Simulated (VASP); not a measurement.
# Sn (Pm-3m) in VASP: single point with PBEsol

Aim: the single point of Sn with PBEsol.

All numbers are computed with VASP 6.6.1; they aren't measurements. Logs are shortened: lines on timing, memory, paths and dates and some standing lists are left out, and cuts for length are marked.

**1. The cell of the first run**

The structure is cubic, space group Pm-3m (No. 221). Conventional cell: a = 4.446 Å, b = 4.446 Å, c = 4.446 Å, α = 90.00°, β = 90.00°, γ = 90.00°. Within 5.8 Å of Sn (site symmetry m-3m) lie 6 Sn at 4.45 Å.

**2. Single point, PBEsol**

Input file INCAR:

```
PREC = Accurate
ENCUT = 500
EDIFF = 1E-6
ISMEAR = 1
SIGMA = 0.15
LREAL = False
LASPH = True
NELM = 120
ALGO = Normal
ISIF = 2
LWAVE = False
LCHARG = True
GGA = PS
LELF = True
LVHAR = True
NBANDS = 13
GGA_COMPAT = False
```

Input file KPOINTS:

```
Automatic mesh
0
Gamma
  5 5 5
```

Input file POSCAR:

```
Sn
1.0
    4.4458640800      0.0000000000      0.0000000000
    0.0000000000      4.4458640800      0.0000000000
    0.0000000000      0.0000000000      4.4458640800
Sn
1
Direct
    0.0000000000      0.0000000000      0.0000000000
```

Potentials or basis: VASP PAW PBE potentials, release 64 (Sn_d).

Run with:

```sh
cat potpaw_PBE.64/Sn_d/POTCAR > POTCAR
mpirun -np 1 vasp_std > vasp.out
```

OUTCAR:

```text
PREC = Accurate
   ENCUT = 500
   EDIFF = 1E-6
   ISMEAR = 1
   LREAL = False
   LASPH = True
   NELM = 120
   ISIF = 2
   GGA = PS

 ion  position               nearest neighbor table
   1  0.000  0.000  0.000-

  LATTYP: Found a simple cubic cell.
 ALAT       =     4.4458640800

  Lattice vectors:

 A1 = (   4.4458640800,   0.0000000000,   0.0000000000)
 A2 = (   0.0000000000,   4.4458640800,   0.0000000000)
 A3 = (   0.0000000000,   0.0000000000,   4.4458640800)

Analysis of symmetry for initial positions (statically):
=====================================================================
 Subroutine PRICEL returns:
 Original cell was already a primitive cell.

 Routine SETGRP: Setting up the symmetry group for a
 simple cubic supercell.

 Subroutine GETGRP returns: Found 48 space group operations
 (whereof 48 operations were pure point group operations)
 out of a pool of 48 trial point group operations.

The static configuration has the point symmetry O_h .

Analysis of symmetry for dynamics (positions and initial velocities):
=====================================================================
 Subroutine PRICEL returns:
 Original cell was already a primitive cell.

 Routine SETGRP: Setting up the symmetry group for a
 simple cubic supercell.

 Subroutine GETGRP returns: Found 48 space group operations
 (whereof 48 operations were pure point group operations)
 out of a pool of 48 trial point group operations.

The dynamic configuration has the point symmetry O_h .

 Subroutine INISYM returns: Found 48 space group operations
 (whereof 48 operations are pure point group operations),
 and found     1 'primitive' translations

----------------------------------------------------------------------------------------

                                     Primitive cell

  volume of cell :      87.8756

  direct lattice vectors                    reciprocal lattice vectors
     4.445864080  0.000000000  0.000000000     0.224928154  0.000000000  0.000000000
     0.000000000  4.445864080  0.000000000     0.000000000  0.224928154  0.000000000
     0.000000000  0.000000000  4.445864080     0.000000000  0.000000000  0.224928154

  length of vectors
     4.445864080  4.445864080  4.445864080     0.224928154  0.224928154  0.224928154

  position of ions in fractional coordinates (direct lattice)
     0.000000000  0.000000000  0.000000000

[... 66 lines left out ...]
   ISIF   =      2    stress and relaxation
   ISYM   =      2    0-nonsym 1-usesym 2-fastsym
   POTIM  = 0.5000    time-step for ionic-motion
   TEBEG  =    0.0;   TEEND  =   0.0 temperature during run
   PSTRESS=    0.0 pullay stress
   NELECT =      14.0000    total number of electrons
   NUPDOWN=      -1.0000    fix difference up-down
   EMIN   =  10.00;   EMAX   =-10.00  energy-range for DOS
   EFERMI =   0.00;   METHOD = LEGACY
   ISMEAR =     1;   SIGMA  =   0.15  broadening in eV -4-tet -1-fermi 0-gaus
   EFERMI_NEDOS =   21; number of points for ismear=-14 and -15
   IALGO  =     38    algorithm
   IMIX   =      4    mixing-type and parameters
     AMIX     =   0.40;   BMIX     =  1.00
     AMIX_MAG =   1.60;   BMIX_MAG =  1.00
  volume/ion in A,a.u.               =      87.88       593.01
  Fermi-wavevector in a.u.,A,eV,Ry     =   0.887486  1.677105 10.716367  0.787631
  Thomas-Fermi vector in A             =   2.008790
   LORBIT       =      0    0 simple, 1 ext, 2 COOP (PROOUT), +10 PAW based schemes
   GGA     = PS    functional components
   LHFCALC =     F    Hartree Fock is set to
   AEXX    =    0.0000 exact exchange contribution
   IVDW    =     0    specifies the selected vdW correction
   LEPSILON=     F    determine dielectric tensor
   LRPA    =     F    only Hartree local field effects (RPA)
 non-spin polarized calculation
 Methfessel and Paxton  Order N= 1 SIGMA  =   0.15
  energy-cutoff  :      500.00
  volume of cell :       87.88
 maximum number of plane-waves:      2257
   NGX = 17   NGY = 17   NGZ = 17

 number of electron      13.9999992 magnetization

 Free energy of the ion-electron system (eV)
  ---------------------------------------------------
  ext. energy  EPLUGINS =         0.00000000
  ---------------------------------------------------
  free energy    TOTEN  =        -1.93961967 eV

  energy without entropy =       -1.94668587  energy(sigma->0) =       -1.94197507

 E-fermi :  -0.5498     XC(G=0):  -5.9114

 val. band max:       -0.6485043152   @ k =   0.4000   0.4000   0.2000
 cond. band min:      -0.4097936737   @ k =   0.4000   0.4000   0.4000
 fundamental gap:      0.2387106415
 Fermi energy:        -0.5498045069

 k-point     1 :       0.0000    0.0000    0.0000
  band No.  band energies     occupation
      1     -22.2709      2.00000
      2     -22.2709      2.00000
      3     -22.2661      2.00000
      4     -22.2661      2.00000
      5     -22.2661      2.00000
      6      -7.4845      2.00000
      7       1.1862     -0.00000
      8       1.1862     -0.00000
      9       1.1862     -0.00000
     10       3.2837      0.00000
     11       5.2648      0.00000
     12       5.2648      0.00000
     13      10.8431      0.00000
[... 130 lines left out ...]
  band No.  band energies     occupation
      1     -22.2690      2.00000
      2     -22.2690      2.00000
      3     -22.2690      2.00000
      4     -22.2614      2.00000
      5     -22.2614      2.00000
      6      -6.4363      2.00000
      7      -0.4098     -0.03353
      8      -0.3428     -0.06494
      9      -0.3428     -0.06494
     10       4.3230      0.00000
     11       4.7667      0.00000
     12       4.7667      0.00000
     13       6.9966      0.00000

------------------------ aborting loop because EDIFF is reached ----------------------------------------

  FORCE on cell =-STRESS in cart. coord.  units (eV):
  Direction    XX          YY          ZZ          XY          YZ          ZX
  --------------------------------------------------------------------------------------
  -------------------------------------------------------------------------------------
  Total       -2.3121805     -2.3121805     -2.3121805     -0.0000000     -0.0000000      0.0000000
  in kB      -42.1564247    -42.1564247    -42.1564247     -0.0000000     -0.0000000      0.0000000
  external PRESSURE =     -42.1564247 kB  Pullay stress =       0.0000000 kB

 VOLUME and BASIS-vectors are now :
 -----------------------------------------------------------------------------
  energy-cutoff  :      500.00
  volume of cell :       87.88
      direct lattice vectors                 reciprocal lattice vectors
     4.445864080  0.000000000  0.000000000     0.224928154  0.000000000  0.000000000
     0.000000000  4.445864080  0.000000000     0.000000000  0.224928154  0.000000000
     0.000000000  0.000000000  4.445864080     0.000000000  0.000000000  0.224928154

 POSITION                                       TOTAL-FORCE (eV/Angst)
 -----------------------------------------------------------------------------------
      0.00000      0.00000      0.00000         0.000000      0.000000      0.000000
 -----------------------------------------------------------------------------------
    total drift:                                0.000000      0.000000      0.000000

  FREE ENERGIE OF THE ION-ELECTRON SYSTEM (eV)
  ---------------------------------------------------
  free  energy   TOTEN  =        -1.9396196678 eV

  energy  without entropy=       -1.9466858687  energy(sigma->0) =       -1.94197507
```

OSZICAR:

```text
N       E                     dE             d eps       ncg     rms          rms(c)
DAV:   1     0.729446419336E+02    0.72945E+02   -0.67788E+03   260   0.101E+03
DAV:   2     0.325049516853E+01   -0.69694E+02   -0.68750E+02   270   0.254E+02
DAV:   3    -0.177785243486E+01   -0.50283E+01   -0.49858E+01   305   0.712E+01
DAV:   4    -0.194146299742E+01   -0.16361E+00   -0.16358E+00   301   0.132E+01
DAV:   5    -0.194808019539E+01   -0.66172E-02   -0.66171E-02   378   0.236E+00    0.475E-01
DAV:   6    -0.194005865396E+01    0.80215E-02   -0.16189E-02   320   0.149E+00    0.299E-01
DAV:   7    -0.193913437228E+01    0.92428E-03   -0.15596E-02   300   0.111E+00    0.845E-02
DAV:   8    -0.193944434013E+01   -0.30997E-03   -0.13493E-03   293   0.584E-01    0.383E-02
DAV:   9    -0.193960992164E+01   -0.16558E-03   -0.18584E-04   285   0.820E-02    0.965E-03
DAV:  10    -0.193961316794E+01   -0.32463E-05   -0.16451E-05   325   0.546E-02    0.447E-03
DAV:  11    -0.193961948914E+01   -0.63212E-05   -0.87458E-06   270   0.126E-02    0.150E-03
DAV:  12    -0.193961966775E+01   -0.17861E-06   -0.21034E-07   210   0.287E-03
   1 F= -.19396197E+01 E0= -.19419751E+01  d E =0.706620E-02
```

Run time: 10 s. Hardware: 1 thread of Intel Xeon 8259CL, shared host; peak memory 0.17 GiB.

Results:

| Quantity | Value |
| --- | --- |
| Free energy | -1.9396 eV |
| Pressure | -4.2 GPa |
| Band gap on the k mesh | zero (band 7 reaches 1.19 eV, above the bottom of band 8 at -0.81 eV) |

Caveat: the PAW data sets were made with another functional, which shifts forces and pressure a little; spin-orbit coupling is left out, which moves the levels of the heavy elements.
